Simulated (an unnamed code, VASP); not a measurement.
# GaN: VASP beside the unnamed code

File INCAR:

```
  ALGO = Normal
  DIPOL = 0.5 0.5 0.646
  EDIFF = 1E-6
  ENCUT = 520
  GGA = PE
  GGA_COMPAT = False
  IDIPOL = 3
  ISIF = 2
  ISMEAR = 0
  IVDW = 12
  LASPH = True
  LCHARG = False
  LDIPOL = True
  LREAL = False
  LWAVE = False
  NBANDS = 46
  NELM = 120
  NELMDL = -8
  PREC = Accurate
  SIGMA = 0.04
```

The input KPOINTS:

```
k-points
0
Gamma
  6 6 1
```

File POSCAR:

```
GaN
1.0
    6.4130025065      0.0000000000      0.0000000000
   -3.2065012533      5.5538230852      0.0000000000
    0.0000000000      0.0000000000     20.8868396538
Ga N
4 4
Direct
    0.4534186594      0.6770981659      0.6431738617
    0.4657589375      0.2048916314      0.6431738617
    0.9379654721      0.6894384440      0.6431738617
    0.9523810230      0.1904760805      0.6354641961
    0.6190476897      0.5238094138      0.6734350904
    0.6148809229      0.0156539863      0.6423405654
    0.1150590290      0.5279761806      0.6423405654
    0.1272031172      0.0277980745      0.6423405654
```

Input for the unnamed code:

```yaml
crystal:
  lattice:
    - [6.4130025065, 0.0, 0.0]
    - [-3.2065012533, 5.5538230852, 0.0]
    - [0.0, 0.0, 20.8868396538]
  atoms:
    - { symbol: Ga, position: [0.4534186594, 0.6770981659, 0.6431738617] }
    - { symbol: Ga, position: [0.4657589375, 0.2048916314, 0.6431738617] }
    - { symbol: Ga, position: [0.9379654721, 0.689438444, 0.6431738617] }
    - { symbol: Ga, position: [0.952381023, 0.1904760805, 0.6354641961] }
    - { symbol: "N", position: [0.6190476897, 0.5238094138, 0.6734350904] }
    - { symbol: "N", position: [0.6148809229, 0.0156539863, 0.6423405654] }
    - { symbol: "N", position: [0.115059029, 0.5279761806, 0.6423405654] }
    - { symbol: "N", position: [0.1272031172, 0.0277980745, 0.6423405654] }
basis:
  ecutwfc: 420
kpoints:
  mp_grid: { grid: [6, 6, 1] }
hamiltonian:
  xc: pbe
  dispersion: d3bj
  pseudopotentials: { kind: paw, paw: { folder: soft_1 } }
scf:
  occupations: { method: gaussian, width: 0.04 }
  n_extra_bands: 8
  max_iter: 160
output:
  forces: true
  eigenvalues: true
  write_density: true
  write_potential: true
  elf: true
  volumetric_format: npy
efield:
  axis: 3
  dipole_correction: true
```

Alike in both runs: task single point; functional PBE; dispersion D3(BJ); k mesh 6 × 6 × 1; occupations gaussian, width 0.04 eV; no spin polarisation.

|  | VASP | unnamed code |
| --- | --- | --- |
| version | VASP 6.6.1 | unnamed code |
| potentials or method | VASP PAW PBE potentials, release 64 (Ga_d, N) | scalar-relativistic, plane waves, PAW |
| plane-wave cutoff (eV) | 520 | 420 |
| valence electrons in the cell | 72 | 72 |

|  | VASP | unnamed code | unnamed code less VASP |
| --- | --- | --- | --- |
| gap on the k mesh at the Fermi level (eV) | 1.90 | 1.90 | +0.002 |
| least direct gap on the mesh (eV) | 1.90 | 1.90 | +0.002 |
| rms of the force components (eV/Å) | 0.663 | 0.656 | -0.0063 |

Atom by atom the forces differ by 0.007 eV/Å (rms over components). The unnamed code's warnings: xc potential rough in thin density.

How long it took:

|  | VASP | unnamed code |
| --- | --- | --- |
| wall time | not given | 6.1 s |
| run on | 1 core | 4 threads |
| processor | virtual AMD Turin | AMD EPYC 7R13 (Zen 3) |
| launch command | `mpirun -np 1 vasp_std > vasp.out` | `dft run input.yaml --threads 4 --pin off --max-ram 46080MiB --backend cpu --events-out ev --progress --plain --runs-dir out` |

Each run was timed once on a host shared with other jobs, which can slow it. A time includes anything else that the run computed. The unnamed code was a development build.
